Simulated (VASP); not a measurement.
A run of VASP 6.6.1 is set up as follows.

Contents of POSCAR:

```
Li2IF
1.0
    1.8859540695      1.0888560897      5.7251745220
   -1.8859540695      1.0888560897      5.7251745220
    0.0000000000     -2.1777121794      5.7251745220
F I Li
1 1 2
Direct
    1.0000000000      0.0000000000      0.0000000000
    0.5000000000      0.5000000000      0.5000000000
    0.2720042945      0.2720042945      0.2720042945
    0.7279957055      0.7279957055      0.7279957055
```

INCAR.step1

```
SYSTEM = Li2IF
  ALGO = Normal
  EDIFF = 1E-4
  ENCUT = 520
  GGA = PE
  ISMEAR = 0
  LASPH = .True.
  LCHARG = .False.
  LREAL = .False.
  LWAVE = .True.
  NBANDS = 18
  NELM = 80
  PREC = Accurate
  SIGMA = 0.01
```

File INCAR.step2:

```
SYSTEM = Li2IF
  ALGO = Normal
  EDIFF = 1E-6
  ENCUT = 520
  ISIF = 2
  ISMEAR = 0
  ISTART = 1
  LASPH = .True.
  LCHARG = .True.
  LELF = .True.
  LMIXTAU = .True.
  LREAL = .False.
  LVHAR = .True.
  LWAVE = .False.
  METAGGA = R2SCAN
  NBANDS = 18
  NELM = 80
  PREC = Accurate
  SIGMA = 0.01
```

File KPOINTS:

```
k-points
0
Gamma
  8 8 8
  0 0 0
```

Potentials or basis: VASP PAW PBE potentials, release 64 (F, I, Li_sv).

Launch:

```bash
$ cat potpaw_PBE.64/F/POTCAR potpaw_PBE.64/I/POTCAR potpaw_PBE.64/Li_sv/POTCAR > POTCAR
$ cp INCAR.step1 INCAR
$ mpirun -np 1 vasp_std > vasp.out
$ cp INCAR.step2 INCAR
$ mpirun -np 1 vasp_std > vasp.out
```

(1) Estimate the band gap on the k mesh.

(2) Estimate the largest force.

## Answers

(1) 2.63 eV.

(2) 0.008 eV/Å.

Caveat: the PAW data sets were made with another functional, which shifts forces and pressure a little; spin-orbit coupling is left out, which moves the levels of the heavy elements.

Run time: the r2SCAN single point behind this (4 atoms in its input) took 16 min (wall time) on one MPI rank of Intel Xeon 6975P-C (Granite Rapids). The host was shared with other jobs, which can slow a run.
